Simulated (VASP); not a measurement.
# Ga2As2C in VASP: further runs

Runs on Ga2As2C. Level: PBE. Tasks: single point.

Program: VASP 6.6.1. These are calculated values, not measurements. Logs are shortened: lines on timing, memory, paths and dates and some standing lists are left out, and cuts for length are marked.

## 1. The cell of the first run

The cell holds a slab with vacuum, 5 atoms: a = 4.063 Å, b = 4.063 Å, c = 21.390 Å, α = 90.00°, β = 90.00°, γ = 90.00°.

## 2. Single point, PBE, collinear spin

The input, INCAR:

```
  PREC = Accurate
  ENCUT = 520
  EDIFF = 1E-6
  ISMEAR = 0
  SIGMA = 0.05
  LREAL = False
  LASPH = True
  NELM = 150
  ALGO = Normal
  ISIF = 2
  LWAVE = False
  LCHARG = False
  ISPIN = 2
  MAGMOM = 0 0 0 0 2
  LORBIT = 11
  LDIPOL = True
  IDIPOL = 3
  DIPOL = 0.5 0.5 0.345
  GGA = PE
  NBANDS = 32
```

The input, KPOINTS:

```
regular mesh
0
Gamma
  7 7 1
```

The input, POSCAR:

```
Ga2As2C
1.0
    4.0629609260      0.0000000000      0.0000000000
    0.0000000000      4.0629609260      0.0000000000
    0.0000000000      0.0000000000     21.3904986572
As Ga C
2 2 1
Direct
    0.0000000000      0.5000000000      0.1869989131
    0.5000000000      0.0000000000      0.3264810857
    0.5000000000      0.5000000000      0.2541536641
    0.0000000000      0.0000000000      0.3922535324
    0.5000000000      0.0000000000      0.5666300188
```

Potentials or basis: VASP PAW PBE potentials, release 64 (As, Ga_d, C).

Started as:

```console
> cat potpaw_PBE.64/As/POTCAR potpaw_PBE.64/Ga_d/POTCAR potpaw_PBE.64/C/POTCAR > POTCAR
> mpirun -np 1 vasp_std > vasp.out
```

OUTCAR:

```text
PREC = Accurate
   ENCUT = 520
   EDIFF = 1E-6
   ISMEAR = 0
   LREAL = False
   LASPH = True
   NELM = 150
   ISIF = 2
   ISPIN = 2
   LORBIT = 11
   GGA = PE

 ion  position               nearest neighbor table
   1  0.000  0.500  0.187-   3 2.49   3 2.49
   2  0.500  0.000  0.326-   4 2.47   4 2.47   3 2.55   3 2.55
   3  0.500  0.500  0.254-   1 2.49   1 2.49   2 2.55   2 2.55
   4  0.000  0.000  0.392-   2 2.47   2 2.47
   5  0.500  0.000  0.567-

  LATTYP: Found a simple tetragonal cell.
 ALAT       =     4.0629609260
 C/A-ratio  =     5.2647561832

  Lattice vectors:

 A1 = (   4.0629609260,   0.0000000000,   0.0000000000)
 A2 = (   0.0000000000,   4.0629609260,   0.0000000000)
 A3 = (   0.0000000000,   0.0000000000,  21.3904986572)

Analysis of symmetry for initial positions (statically):
=====================================================================
 Subroutine PRICEL returns:
 Original cell was already a primitive cell.

 Routine SETGRP: Setting up the symmetry group for a
 simple tetragonal supercell.

 Subroutine GETGRP returns: Found  4 space group operations
 (whereof  4 operations were pure point group operations)
 out of a pool of 16 trial point group operations.

The static configuration has the point symmetry C_2v.

Analysis of symmetry for dynamics (positions and initial velocities):
=====================================================================
 Subroutine PRICEL returns:
 Original cell was already a primitive cell.

 Routine SETGRP: Setting up the symmetry group for a
 simple tetragonal supercell.

 Subroutine GETGRP returns: Found  4 space group operations
 (whereof  4 operations were pure point group operations)
 out of a pool of 16 trial point group operations.

The dynamic configuration has the point symmetry C_2v.

Analysis of structural, dynamic, and magnetic symmetry:
=====================================================================
 Subroutine PRICEL returns:
 Original cell was already a primitive cell.

 Routine SETGRP: Setting up the symmetry group for a
 simple tetragonal supercell.

 Subroutine GETGRP returns: Found  4 space group operations
 (whereof  4 operations were pure point group operations)
 out of a pool of 16 trial point group operations.

The overall configuration has the point symmetry C_2v.

[... 129 lines left out ...]
  volume of cell :      353.11
 maximum number of plane-waves:      9549
 NGX is ok and might be reduce to    30

 dipolmoment           0.000000      0.000000     -0.021649 electrons x Angstroem

 number of electron      40.0000036 magnetization       1.5979479

 dipolmoment           0.000000      0.000000      0.060441 electrons x Angstroem

 Free energy of the ion-electron system (eV)
  ---------------------------------------------------
  ext. energy  EPLUGINS =         0.00000000
  ---------------------------------------------------
  free energy    TOTEN  =       -15.46382895 eV

  energy without entropy =      -15.45926150  energy(sigma->0) =      -15.46154522

 E-fermi :  -2.9539     XC(G=0):  -3.9959

 val. band max:       -2.9775082215   @ k =   0.0000   0.1429   0.0000
 cond. band min:      -2.9480298049   @ k =   0.1429   0.1429   0.0000
 fundamental gap:      0.0294784166
 Fermi energy:        -2.9538706765

 spin component 1

 k-point     1 :       0.0000    0.0000    0.0000
  band No.  band energies     occupation
      1     -17.9582      1.00000
      2     -17.8901      1.00000
      3     -17.8530      1.00000
      4     -17.8313      1.00000
      5     -17.8105      1.00000
      6     -17.3811      1.00000
[... 549 lines left out ...]
     31       4.5437      0.00000
     32       5.1146      0.00000
 Fermi energy:        -2.9538706765

 spin component 2

 k-point     1 :       0.0000    0.0000    0.0000
  band No.  band energies     occupation
      1     -17.9906      1.00000
      2     -17.9307      1.00000
      3     -17.8738      1.00000
      4     -17.8666      1.00000
      5     -17.8450      1.00000
      6     -17.3870      1.00000
[... 549 lines left out ...]
     31       4.5478      0.00000
     32       5.1850      0.00000

------------------------ aborting loop because EDIFF is reached ----------------------------------------

 vacuum level on the upper side and lower side of the slab       (xc-potential included)         0.283        -0.322

  FORCE on cell =-STRESS in cart. coord.  units (eV):
  Direction    XX          YY          ZZ          XY          YZ          ZX
  --------------------------------------------------------------------------------------
  -------------------------------------------------------------------------------------
  Total       -1.3003682     -1.9223825     -1.6299632      0.0000000      0.0000000      0.0000000
  in kB       -5.9002541     -8.7225643     -7.3957493      0.0000000      0.0000000      0.0000000
  external PRESSURE =      -7.3395226 kB  Pullay stress =       0.0000000 kB

 VOLUME and BASIS-vectors are now :
 -----------------------------------------------------------------------------
  energy-cutoff  :      520.00
  volume of cell :      353.11
      direct lattice vectors                 reciprocal lattice vectors
     4.062960926  0.000000000  0.000000000     0.246125921  0.000000000  0.000000000
     0.000000000  4.062960926  0.000000000     0.000000000  0.246125921  0.000000000
     0.000000000  0.000000000 21.390498657     0.000000000  0.000000000  0.046749728

 POSITION                                       TOTAL-FORCE (eV/Angst)
 -----------------------------------------------------------------------------------
      0.00000      2.03148      4.00000         0.000000      0.000000      0.440314
      2.03148      0.00000      6.98359         0.000000      0.000000     -0.034157
      2.03148      2.03148      5.43647         0.000000      0.000000     -0.381533
      0.00000      0.00000      8.39050         0.000000      0.000000      0.205804
      2.03148      0.00000     12.12050         0.000000      0.000000     -0.230428
 -----------------------------------------------------------------------------------
    total drift:                                0.000000     -0.000000     -0.000019

  FREE ENERGIE OF THE ION-ELECTRON SYSTEM (eV)
  ---------------------------------------------------
  free  energy   TOTEN  =       -15.4638289540 eV

  energy  without entropy=      -15.4592614952  energy(sigma->0) =      -15.46154522

 vacuum level on the upper side and lower side of the slab         3.204         2.582

 total charge

# of ion       s       p       d       tot
------------------------------------------
    1        1.290   1.341   0.016   2.647
    2        1.246   1.502   0.029   2.776
    3        0.909   0.711   9.976  11.595
    4        1.055   0.490   9.949  11.493
    5        1.042   0.952   0.000   1.995
--------------------------------------------------
tot          5.542   4.995  19.970  30.507

 magnetization (x)

# of ion       s       p       d       tot
------------------------------------------
    1        0.000  -0.029  -0.000  -0.029
    2       -0.002  -0.068  -0.001  -0.071
    3        0.000  -0.010  -0.002  -0.011
    4       -0.052  -0.073  -0.000  -0.126
    5        0.036   0.947   0.000   0.983
--------------------------------------------------
tot         -0.018   0.767  -0.003   0.746
```

stdout:

```text
POSCAR found type information on POSCAR AsGaC
 POSCAR found :  3 types and       5 ions
 scaLAPACK will be used
 LDA part: xc-table for (Slater+PW92), standard interpolation
 POSCAR, INCAR and KPOINTS ok, starting setup
 FFT: planning ... GRIDC
 FFT: planning ... GRID_SOFT
 FFT: planning ... GRID
 WAVECAR not read
 entering main loop
```

Run time: 5.7 min. Hardware: 1 thread of Intel Xeon 6975P-C (Granite Rapids), shared host; peak memory 0.67 GiB.

What came out:

```yaml
Free_energy: -15.4638 eV
Largest_force: 0.440 eV/Å
Net_moment: 1.60 μB per cell
Site_moments: As -0.03, -0.07; Ga -0.01, -0.13; C +0.98 μB
Valence_electrons_inside_the_program's_atomic_spheres: As 2.65, 2.78; Ga 11.60, 11.49; C 2.00
```

Forces in eV/Å, atoms in the order of the input:
```
As   0.000  0.000  0.440
As   0.000  0.000 -0.034
Ga   0.000  0.000 -0.382
Ga   0.000  0.000  0.206
C    0.000  0.000 -0.230
```

## 3. Single point, PBE, collinear spin

The input, INCAR:

```
SYSTEM = Ga2As2C
PREC     = Accurate       ! precision mode
ENCUT    = 520            ! plane-wave cutoff, eV
EDIFF    = 1E-6           ! SCF threshold, eV
ISMEAR   = 0              ! smearing method
SIGMA    = 0.05           ! smearing width, eV
LREAL    = .False.        ! projectors in reciprocal space
LASPH    = .True.         ! aspherical terms in the spheres
NELM     = 150            ! most SCF steps
ALGO     = Normal         ! electronic algorithm
ISIF     = 2              ! what is computed and relaxed
LWAVE    = .False.        ! write WAVECAR
LCHARG   = .False.        ! write CHGCAR
ISPIN    = 2              ! spin polarisation
MAGMOM   = 0 0 0 0 2      ! initial moments
LORBIT   = 11             ! projections on sites
LDIPOL   = .True.       
IDIPOL   = 3            
DIPOL    = 0.5 0.5 0.334
GGA      = PE             ! functional
NBANDS   = 32             ! bands
```

The input, KPOINTS:

```
Automatic mesh
0
Gamma
  7 7 1
  0 0 0
```

Changes to POSCAR since step 2:

```diff
@@ -12,2 +12,2 @@
     0.0000000000      0.0000000000      0.3922535324
-    0.5000000000      0.0000000000      0.5666300188
+    0.0000000000      0.0000000000      0.5105303449
```

Potentials or basis: VASP PAW PBE potentials, release 64 (As, Ga_d, C).

Started as:

```console
> cat potpaw_PBE.64/As/POTCAR potpaw_PBE.64/Ga_d/POTCAR potpaw_PBE.64/C/POTCAR > POTCAR
> mpirun -np 1 vasp_std > vasp.out
```

OUTCAR:

```text
SYSTEM = Ga2As2C
   PREC = Accurate
   ENCUT = 520
   EDIFF = 1E-6
   ISMEAR = 0
   LREAL = .False.
   LASPH = .True.
   NELM = 150
   ISIF = 2
   ISPIN = 2
   LORBIT = 11
   GGA = PE

 ion  position               nearest neighbor table
   1  0.000  0.500  0.187-   3 2.49   3 2.49
   2  0.500  0.000  0.326-   4 2.47   4 2.47   3 2.55   3 2.55
   3  0.500  0.500  0.254-   1 2.49   1 2.49   2 2.55   2 2.55
   4  0.000  0.000  0.392-   2 2.47   2 2.47
   5  0.000  0.000  0.511-

  LATTYP: Found a simple tetragonal cell.
 ALAT       =     4.0629609260
 C/A-ratio  =     5.2647561832

  Lattice vectors:

 A1 = (   4.0629609260,   0.0000000000,   0.0000000000)
 A2 = (   0.0000000000,   4.0629609260,   0.0000000000)
 A3 = (   0.0000000000,   0.0000000000,  21.3904986572)

[... 1345 lines left out ...]
      0.00000      2.03148      4.00000         0.000000      0.000000      0.307855
      2.03148      0.00000      6.98359         0.000000      0.000000      0.006412
      2.03148      2.03148      5.43647         0.000000      0.000000     -0.233268
      0.00000      0.00000      8.39050         0.000000      0.000000      1.583152
      0.00000      0.00000     10.92050         0.000000      0.000000     -1.664151
 -----------------------------------------------------------------------------------
    total drift:                                0.000000     -0.000000     -0.000164

  FREE ENERGIE OF THE ION-ELECTRON SYSTEM (eV)
  ---------------------------------------------------
  free  energy   TOTEN  =       -16.7747047015 eV

  energy  without entropy=      -16.7709550739  energy(sigma->0) =      -16.77282989

 vacuum level on the upper side and lower side of the slab         3.202         2.501

 total charge

# of ion       s       p       d       tot
------------------------------------------
    1        1.290   1.342   0.016   2.649
    2        1.238   1.510   0.028   2.775
    3        0.905   0.716   9.976  11.597
    4        0.991   0.551   9.953  11.494
    5        1.037   0.963   0.000   2.000
--------------------------------------------------
tot          5.460   5.082  19.973  30.514

 magnetization (x)

# of ion       s       p       d       tot
------------------------------------------
    1        0.002   0.083   0.000   0.085
    2       -0.001   0.015   0.000   0.014
    3       -0.004   0.004   0.003   0.003
    4       -0.029   0.025   0.004  -0.000
    5        0.033   0.773   0.000   0.805
--------------------------------------------------
tot          0.001   0.898   0.008   0.907
```

OSZICAR:

```text
N       E                     dE             d eps       ncg     rms          rms(c)
DAV:   1     0.242586798481E+03    0.24259E+03   -0.16606E+04  2176   0.110E+03
DAV:   2     0.137373337347E+02   -0.22885E+03   -0.22090E+03  2384   0.258E+02
DAV:   3    -0.157819347198E+02   -0.29519E+02   -0.28932E+02  2696   0.920E+01
[... 21 lines left out ...]
DAV:  25    -0.167746734410E+02   -0.22321E-04   -0.18565E-06  2072   0.379E-03    0.419E-03
DAV:  26    -0.167746914169E+02   -0.17976E-04   -0.12713E-06  1856   0.273E-03    0.318E-03
DAV:  27    -0.167746955367E+02   -0.41198E-05   -0.40803E-07  1832   0.167E-03    0.208E-03
DAV:  28    -0.167747005169E+02   -0.49802E-05   -0.51281E-07  1784   0.170E-03    0.120E-03
DAV:  29    -0.167747043175E+02   -0.38006E-05   -0.43822E-07  1792   0.137E-03    0.521E-04
DAV:  30    -0.167747047015E+02   -0.38402E-06   -0.47708E-08  1712   0.682E-04
   1 F= -.16774705E+02 E0= -.16772830E+02  d E =-.374963E-02  mag=     1.9601
```

stdout:

```text
POSCAR found type information on POSCAR AsGaC
 POSCAR found :  3 types and       5 ions
 scaLAPACK will be used
 LDA part: xc-table for (Slater+PW92), standard interpolation
 POSCAR, INCAR and KPOINTS ok, starting setup
 FFT: planning ... GRIDC
 FFT: planning ... GRID_SOFT
 FFT: planning ... GRID
 WAVECAR not read
 entering main loop
```

It took 17 min on 1 thread of Intel Xeon 8481C, shared host; peak memory 0.67 GiB.

Results:

```
Free energy                                           : -16.7747 eV
Largest force                                         : 1.664 eV/Å
Band gap on the k mesh                                : zero (filled and empty bands overlap)
Net moment                                            : 1.96 μB per cell
Site moments                                          : As +0.09, +0.01; Ga +0.00, -0.00; C +0.81 μB
Valence electrons inside the program's atomic spheres : As 2.65, 2.77; Ga 11.60, 11.49; C 2.00
```

Forces in eV/Å, atoms in the order of the input:
```
As   0.000  0.000  0.308
As   0.000  0.000  0.006
Ga   0.000  0.000 -0.233
Ga   0.000  0.000  1.583
C    0.000  0.000 -1.664
```

## 4. Single point, PBE, collinear spin

The input, INCAR:

```
SYSTEM = Ga2As2C
ALGO     = Normal         ! electronic algorithm
DIPOL    = 0.5 0.5 0.334
EDIFF    = 1E-7           ! SCF threshold, eV
ENCUT    = 520            ! plane-wave cutoff, eV
GGA      = PE             ! functional
IDIPOL   = 3            
ISIF     = 2              ! what is computed and relaxed
ISMEAR   = 0              ! smearing method
ISPIN    = 2              ! spin polarisation
LASPH    = .TRUE.         ! aspherical terms in the spheres
LCHARG   = .TRUE.         ! write CHGCAR
LDIPOL   = .TRUE.       
LELF     = .TRUE.         ! ELF
LORBIT   = 11             ! projections on sites
LREAL    = .FALSE.        ! projectors in reciprocal space
LVACPOTAV= .TRUE.       
LVHAR    = .TRUE.       
LWAVE    = .FALSE.        ! write WAVECAR
MAGMOM   = 0 0 0 0 2      ! initial moments
NBANDS   = 32             ! bands
NELM     = 150            ! most SCF steps
PREC     = Accurate       ! precision mode
SIGMA    = 0.05           ! smearing width, eV
```

The input, KPOINTS:

```
k-points
0
G
  7 7 1
  0 0 0
```

Changes to POSCAR since step 3:

```diff
@@ -12,2 +12,2 @@
     0.0000000000      0.0000000000      0.3922535324
-    0.0000000000      0.0000000000      0.5105303449
+    0.5000000000      0.0000000000      0.5105303449
```

Started as:

```console
> cat potpaw_PBE.64/As/POTCAR potpaw_PBE.64/Ga_d/POTCAR potpaw_PBE.64/C/POTCAR > POTCAR
> mpirun -np 1 vasp_std > vasp.out
```

It took 19 min on 1 thread of Intel Xeon 8481C, shared host; peak memory 0.67 GiB.

It converged, with:

```yaml
Free_energy: -16.0746 eV
Largest_force: 0.929 eV/Å
Net_moment: 1.86 μB per cell
Site_moments: As +0.04, -0.01; Ga +0.00, -0.06; C +0.90 μB
Valence_electrons_inside_the_program's_atomic_spheres: As 2.65, 2.77; Ga 11.60, 11.47; C 1.99
```

Forces in eV/Å, atoms in the order of the input:
```
As   0.000  0.000  0.328
As   0.000  0.000 -0.086
Ga   0.000  0.000 -0.282
Ga   0.000  0.000  0.929
C    0.000  0.000 -0.888
```

Levels at points of the mesh, in eV from the Fermi level:
Spin up:
```tsv
k point	band 19	band 20	band 21	band 22	band 23	band 24
(0.00, 0.00, 0.00)	-0.39	0.05	0.33	0.81	0.86	2.24
```
Spin down:
```tsv
k point	band 17	band 18	band 19	band 20	band 21	band 22
(0.00, 0.00, 0.00)	-1.45	-0.37	0.60	0.90	1.72	1.87
```

## 5. Overview

```csv
cell,gap on the mesh (eV),moment (μB),largest force (eV/Å)
"as given, atomic positions A",none,1.60,0.44
"as given, atomic positions B",none,1.96,1.66
"as given, atomic positions C",none,1.86,0.93
```

Alike in all rows: task single point; level PBE; potentials or basis VASP PAW PBE potentials, release 64 (As, Ga_d, C); spin collinear; k mesh 7 × 7 × 1; cutoff (eV) 520; smearing gaussian 0.05 eV.

Total energies depend on the potentials used, so only differences within one code and one set of settings carry meaning.

The gap in the log of VASP goes by the Fermi energy; the results here count the filled bands.